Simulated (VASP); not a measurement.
# Si2Ni (Fm-3m) in VASP: notebook

Aim: see how the results for Si2Ni move with the level of theory and the settings. Levels: LDA, PBE. Tasks: single point, relaxation of cell and atoms.

Everything below comes from runs of VASP 6.6.1. Logs are shortened: lines on timing, memory, paths and dates and some standing lists are left out, and cuts for length are marked.

### 1 The cell of the first run

The structure is cubic, space group Fm-3m (No. 225). The conventional cell has a = 5.350 Å, b = 5.350 Å, c = 5.350 Å, α = 90.00°, β = 90.00°, γ = 90.00°. Si (site symmetry -43m) has 4 Ni at 2.32 Å and 6 Si at 2.67 Å within 3.1 Å. Ni (site symmetry m-3m) has 8 Si at 2.32 Å within 3.1 Å.

### 2 Single point, LDA

The input, INCAR:

```
PREC     = Accurate       # precision mode
ENCUT    = 600            # plane-wave cutoff, eV
EDIFF    = 1E-6           # SCF threshold, eV
ISMEAR   = -1             # smearing method
SIGMA    = 0.1            # smearing width, eV
LREAL    = F              # projectors in reciprocal space
LASPH    = T              # aspherical terms in the spheres
NELM     = 120            # most SCF steps
ALGO     = Normal         # electronic algorithm
ISIF     = 2              # what is computed and relaxed
LWAVE    = F              # write WAVECAR
LCHARG   = T              # write CHGCAR
LELF     = T              # ELF
LVHAR    = T            
NBANDS   = 16             # bands
GGA_COMPAT= F
```

The input, KPOINTS:

```
Automatic mesh
0
Gamma
  12 12 12
```

The input, POSCAR:

```
Si2Ni
1.0
    0.0000000000      2.6749462076      2.6749462076
    2.6749462076      0.0000000000      2.6749462076
    2.6749462076      2.6749462076      0.0000000000
Si Ni
2 1
Direct
    0.2500000000      0.2500000000      0.2500000000
    0.7500000000      0.7500000000      0.7500000000
    0.0000000000      0.0000000000      0.0000000000
```

Potentials or basis: VASP PAW LDA potentials, release 64 (Si, Ni).

Started as:

```console
$ cat potpaw_LDA.64/Si/POTCAR potpaw_LDA.64/Ni/POTCAR > POTCAR
$ mpirun -np 1 vasp_std > vasp.out
```

OUTCAR:

```text
PREC = Accurate
   ENCUT = 600
   EDIFF = 1E-6
   ISMEAR = -1
   LREAL = F
   LASPH = T
   NELM = 120
   ISIF = 2

 ion  position               nearest neighbor table
   1  0.250  0.250  0.250-   3 2.32   3 2.32   3 2.32   3 2.32   2 2.67   2 2.67   2 2.67   2 2.67
                             2 2.67   2 2.67
   2  0.750  0.750  0.750-   3 2.32   3 2.32   3 2.32   3 2.32   1 2.67   1 2.67   1 2.67   1 2.67
                             1 2.67   1 2.67
   3  0.000  0.000  0.000-   2 2.32   2 2.32   2 2.32   1 2.32   2 2.32   1 2.32   1 2.32   1 2.32

  LATTYP: Found a face centered cubic cell.
 ALAT       =     5.3498924152

  Lattice vectors:

 A1 = (   0.0000000000,   2.6749462076,   2.6749462076)
 A2 = (   2.6749462076,   0.0000000000,   2.6749462076)
 A3 = (   2.6749462076,   2.6749462076,   0.0000000000)

Analysis of symmetry for initial positions (statically):
=====================================================================
 Subroutine PRICEL returns:
 Original cell was already a primitive cell.

 Routine SETGRP: Setting up the symmetry group for a
 face centered cubic supercell.

 Subroutine GETGRP returns: Found 48 space group operations
 (whereof 48 operations were pure point group operations)
 out of a pool of 48 trial point group operations.

The static configuration has the point symmetry O_h .

Analysis of symmetry for dynamics (positions and initial velocities):
=====================================================================
 Subroutine PRICEL returns:
 Original cell was already a primitive cell.

 Routine SETGRP: Setting up the symmetry group for a
 face centered cubic supercell.

 Subroutine GETGRP returns: Found 48 space group operations
 (whereof 48 operations were pure point group operations)
 out of a pool of 48 trial point group operations.

The dynamic configuration has the point symmetry O_h .

 Subroutine INISYM returns: Found 48 space group operations
 (whereof 48 operations are pure point group operations),
 and found     1 'primitive' translations

----------------------------------------------------------------------------------------

                                     Primitive cell

  volume of cell :      38.2803

  direct lattice vectors                    reciprocal lattice vectors
     0.000000000  2.674946208  2.674946208    -0.186919647  0.186919647  0.186919647
     2.674946208  0.000000000  2.674946208     0.186919647 -0.186919647  0.186919647
     2.674946208  2.674946208  0.000000000     0.186919647  0.186919647 -0.186919647

  length of vectors
     3.782945205  3.782945205  3.782945205     0.323754325  0.323754325  0.323754325

  position of ions in fractional coordinates (direct lattice)
     0.250000000  0.250000000  0.250000000
     0.750000000  0.750000000  0.750000000
     0.000000000  0.000000000  0.000000000

  ion indices of the primitive-cell ions
   primitive index   ion index
                 1           1
                 2           2
                 3           3

----------------------------------------------------------------------------------------

 KPOINTS: Automatic mesh

Automatic generation of k-mesh.
 Grid dimensions read from file:
 generate k-points for:   12   12   12

 Generating k-lattice:

  Cartesian coordinates                     Fractional coordinates (reciprocal lattice)
    -0.015576637  0.015576637  0.015576637     0.083333333  0.000000000  0.000000000
     0.015576637 -0.015576637  0.015576637     0.000000000  0.083333333  0.000000000
     0.015576637  0.015576637 -0.015576637     0.000000000  0.000000000  0.083333333

  Length of vectors
     0.026979527  0.026979527  0.026979527

  Shift w.r.t. Gamma in fractional coordinates (k-lattice)
     0.000000000  0.000000000  0.000000000

 Subroutine IBZKPT returns following result:
 ===========================================

 Found     72 irreducible k-points:

 Following reciprocal coordinates:
            Coordinates               Weight
  0.000000  0.000000  0.000000      1.000000
  0.083333  0.000000  0.000000      8.000000
  0.166667  0.000000  0.000000      8.000000
  0.250000  0.000000  0.000000      8.000000
  0.333333  0.000000  0.000000      8.000000
  0.416667  0.000000  0.000000      8.000000
[... 16 lines left out ...]
  0.500000  0.166667  0.000000     24.000000
 -0.416667  0.166667  0.000000     24.000000
 [... further k-points ...]
   k-points           NKPTS =     72   k-points in BZ     NKDIM =     72   number of bands    NBANDS=     16
   number of dos      NEDOS =    301   number of ions     NIONS =      3
   total plane-waves  NPLWV =  27000
   dimension x,y,z NGX =    30 NGY =   30 NGZ =   30
   dimension x,y,z NGXF=    60 NGYF=   60 NGZF=   60
   ions per type =               2   1
   NGX,Y,Z   is equivalent  to a cutoff of  13.18, 13.18, 13.18 a.u.
   NGXF,Y,Z  is equivalent  to a cutoff of  26.37, 26.37, 26.37 a.u.
 SYSTEM =  unknown system
   PREC   = accura    normal or accurate (medium, high low for compatibility)
   ISTART =      0    job   : 0-new  1-cont  2-samecut
   ICHARG =      2    charge: 1-file 2-atom 10-const
   ISPIN  =      1    spin polarized calculation?
   LNONCOLLINEAR =      F non collinear calculations
   LSORBIT =      F    spin-orbit coupling
   LASPH  =      T    aspherical Exc in radial PAW
   ENCUT  =  600.0 eV  44.10 Ry    6.64 a.u.   7.56  7.56  7.56*2*pi/ulx,y,z
   NELM   =    120;   NELMIN=  2; NELMDL= -5     # of ELM steps
   EDIFF  = 0.1E-05   stopping-criterion for ELM
   LREAL  =      F    real-space projection
   EDIFFG = 0.1E-04   stopping-criterion for IOM
   NSW    =      0    number of steps for IOM
   IBRION =     -1    ionic relax: 0-MD 1-quasi-New 2-CG
   NFREE  =      0    steps in history (QN), initial steepest desc. (CG)
   ISIF   =      2    stress and relaxation
   ISYM   =      2    0-nonsym 1-usesym 2-fastsym
   POTIM  = 0.5000    time-step for ionic-motion
   TEBEG  =    0.0;   TEEND  =   0.0 temperature during run
   PSTRESS=    0.0 pullay stress
   NELECT =      18.0000    total number of electrons
   NUPDOWN=      -1.0000    fix difference up-down
   EMIN   =  10.00;   EMAX   =-10.00  energy-range for DOS
   EFERMI =   0.00;   METHOD = LEGACY
   ISMEAR =    -1;   SIGMA  =   0.10  broadening in eV -4-tet -1-fermi 0-gaus
   EFERMI_NEDOS =   21; number of points for ismear=-14 and -15
   IALGO  =     38    algorithm
   IMIX   =      4    mixing-type and parameters
     AMIX     =   0.40;   BMIX     =  1.00
     AMIX_MAG =   1.60;   BMIX_MAG =  1.00
  volume/ion in A,a.u.               =      12.76        86.11
  Fermi-wavevector in a.u.,A,eV,Ry     =   1.273036  2.405689 22.049875  1.620620
  Thomas-Fermi vector in A             =   2.405881
   LORBIT       =      0    0 simple, 1 ext, 2 COOP (PROOUT), +10 PAW based schemes
   GGA     = CA    functional components
   LHFCALC =     F    Hartree Fock is set to
   AEXX    =    0.0000 exact exchange contribution
   IVDW    =     0    specifies the selected vdW correction
   LEPSILON=     F    determine dielectric tensor
   LRPA    =     F    only Hartree local field effects (RPA)
 non-spin polarized calculation
  energy-cutoff  :      600.00
  volume of cell :       38.28
 maximum number of plane-waves:      1303
   NGX = 15   NGY = 15   NGZ = 15

 number of electron      18.0000000 magnetization

 Free energy of the ion-electron system (eV)
  ---------------------------------------------------
  ext. energy  EPLUGINS =         0.00000000
  ---------------------------------------------------
  free energy    TOTEN  =       -19.91246403 eV

  energy without entropy =      -19.88357970  energy(sigma->0) =      -19.89802186

 E-fermi :  10.8147     XC(G=0): -11.9006

 val. band max:       10.7985265526   @ k =  -0.4167   0.4167   0.0000
 cond. band min:      10.8235751801   @ k =  -0.2500   0.0833   0.0000
 fundamental gap:      0.0250486275
 Fermi energy:        10.8147296106

 k-point     1 :       0.0000    0.0000    0.0000
  band No.  band energies     occupation
      1      -3.2808      2.00000
      2       5.3820      2.00000
      3       5.3820      2.00000
      4       5.3820      2.00000
      5       7.1105      2.00000
      6       7.1105      2.00000
[... 8 lines left out ...]
     15      15.5818      0.00000
     16      15.5818      0.00000

 k-point     2 :       0.0833    0.0000    0.0000
  band No.  band energies     occupation
      1      -3.1755      2.00000
      2       5.1846      2.00000
      3       5.4156      2.00000
      4       5.4156      2.00000
      5       7.0907      2.00000
      6       7.0907      2.00000
[... 8 lines left out ...]
     15      15.1864      0.00000
     16      15.3890      0.00000

 k-point     3 :       0.1667    0.0000    0.0000
  band No.  band energies     occupation
      1      -2.8615      2.00000
      2       4.6233      2.00000
      3       5.5073      2.00000
      4       5.5073      2.00000
      5       7.0484      2.00000
      6       7.0484      2.00000
[... 8 lines left out ...]
     15      15.2549      0.00000
     16      15.8175      0.00000

 k-point     4 :       0.2500    0.0000    0.0000
  band No.  band energies     occupation
      1      -2.3446      2.00000
      2       3.7573      2.00000
      3       5.6281      2.00000
      4       5.6281      2.00000
      5       7.0302      2.00000
      6       7.0302      2.00000
[... 8 lines left out ...]
     15      16.3012      0.00000
     16      17.0576      0.00000
[... 324 lines left out ...]
 k-point    22 :       0.4167    0.1667    0.0000
  band No.  band energies     occupation
      1      -1.0060      2.00000
      2       2.5023      2.00000
      3       5.5325      2.00000
      4       5.7432      2.00000
      5       6.3587      2.00000
      6       7.1631      2.00000
[... 8 lines left out ...]
     15      20.2363      0.00000
     16      20.6480      0.00000

 k-point    23 :       0.5000    0.1667    0.0000
  band No.  band energies     occupation
      1      -0.1033      2.00000
      2       1.4156      2.00000
      3       5.3560      2.00000
      4       5.8635      2.00000
      5       6.3198      2.00000
      6       7.1217      2.00000
[... 8 lines left out ...]
     15      20.3635      0.00000
     16      20.9199      0.00000

 k-point    24 :      -0.4167    0.1667    0.0000
  band No.  band energies     occupation
      1       0.2011      2.00000
      2       1.0746      2.00000
      3       5.1722      2.00000
      4       5.9760      2.00000
      5       6.4223      2.00000
      6       7.0405      2.00000
[... 8 lines left out ...]
     15      18.9157      0.00000
     16      19.3192      0.00000

 [... further k-points ...]

------------------------ aborting loop because EDIFF is reached ----------------------------------------

  FORCE on cell =-STRESS in cart. coord.  units (eV):
  Direction    XX          YY          ZZ          XY          YZ          ZX
  --------------------------------------------------------------------------------------
  -------------------------------------------------------------------------------------
  Total        0.0171379      0.0171379      0.0171379      0.0000000      0.0000000     -0.0000000
  in kB        0.7172864      0.7172864      0.7172864      0.0000000      0.0000000     -0.0000000
  external PRESSURE =       0.7172864 kB  Pullay stress =       0.0000000 kB

 VOLUME and BASIS-vectors are now :
 -----------------------------------------------------------------------------
  energy-cutoff  :      600.00
  volume of cell :       38.28
      direct lattice vectors                 reciprocal lattice vectors
     0.000000000  2.674946208  2.674946208    -0.186919647  0.186919647  0.186919647
     2.674946208  0.000000000  2.674946208     0.186919647 -0.186919647  0.186919647
     2.674946208  2.674946208  0.000000000     0.186919647  0.186919647 -0.186919647

 POSITION                                       TOTAL-FORCE (eV/Angst)
 -----------------------------------------------------------------------------------
      1.33747      1.33747      1.33747        -0.000000      0.000000      0.000000
      4.01242      4.01242      4.01242         0.000000      0.000000     -0.000000
      0.00000      0.00000      0.00000         0.000000     -0.000000     -0.000000
 -----------------------------------------------------------------------------------
    total drift:                                0.000000     -0.000000     -0.000000

  FREE ENERGIE OF THE ION-ELECTRON SYSTEM (eV)
  ---------------------------------------------------
  free  energy   TOTEN  =       -19.9124640261 eV

  energy  without entropy=      -19.8835797005  energy(sigma->0) =      -19.89802186
```

Wall time 93 s (1 thread of Intel Xeon 8481C, shared host); peak memory 0.18 GiB.

What came out:

```
Free energy            : -19.9125 eV
Pressure               : 0.1 GPa
Band gap on the k mesh : zero (bands 9 and 10 overlap by 2.17 eV)
```

Levels at points of the mesh, in eV from the Fermi level:
```tsv
k point	band 6	band 7	band 8	band 9	band 10	band 11	band 12	band 13
(0.00, 0.00, 0.00)	-3.70	-0.12	1.76	1.76	1.76	2.25	2.25	2.25
(0.50, 0.00, 0.00)	-3.52	-3.52	-1.49	-1.49	1.79	1.84	1.84	2.74
(0.50, 0.50, 0.00)	-3.82	-3.82	-3.61	-3.28	-0.41	1.33	7.79	8.48
```

### 3 Single point, PBE

The input, INCAR:

```
SYSTEM = Si2Ni
PREC     = Accurate       ! precision mode
ENCUT    = 600            ! plane-wave cutoff, eV
EDIFF    = 1E-6           ! SCF threshold, eV
ISMEAR   = 1              ! smearing method
SIGMA    = 0.001          ! smearing width, eV
LREAL    = .FALSE.        ! projectors in reciprocal space
LASPH    = .TRUE.         ! aspherical terms in the spheres
NELM     = 120            ! most SCF steps
ALGO     = Normal         ! electronic algorithm
ISIF     = 2              ! what is computed and relaxed
LWAVE    = .FALSE.        ! write WAVECAR
LCHARG   = .FALSE.        ! write CHGCAR
GGA      = PE             ! functional
NBANDS   = 16             ! bands
GGA_COMPAT= .FALSE.
```

The input, KPOINTS:

```
regular mesh
0
G
  12 12 12
  0 0 0
```

POSCAR is that of step 2.

Potentials or basis: VASP PAW PBE potentials, release 64 (Si, Ni).

Started as:

```console
$ cat potpaw_PBE.64/Si/POTCAR potpaw_PBE.64/Ni/POTCAR > POTCAR
$ mpirun -np 1 vasp_std > vasp.out
```

Wall time 95 s (1 thread of Intel Xeon 8481C, shared host); peak memory 0.2 GiB.

It converged, with:

| Property | Result |
| --- | --- |
| Free energy | -17.3142 eV |
| Pressure | 8.2 GPa |
| Band gap on the k mesh | zero (bands 9 and 10 overlap by 2.12 eV) |

Levels at points of the mesh, in eV from the Fermi level:
```
           k point  band 6  band 7  band 8  band 9  band 10  band 11  band 12  band 13
(0.00, 0.00, 0.00)   -3.72   -0.07    1.71    1.71     1.71     2.21     2.21     2.21
(0.50, 0.00, 0.00)   -3.52   -3.52   -1.55   -1.55     1.79     1.79     1.82     2.77
(0.50, 0.50, 0.00)   -3.80   -3.80   -3.62   -3.29    -0.41     1.32     7.69     8.54
```

Caveat: the cell stands under pressure.

(Part 1 of 2 ends here.)

The gap in the log of VASP goes by the Fermi energy; the results here count the filled bands.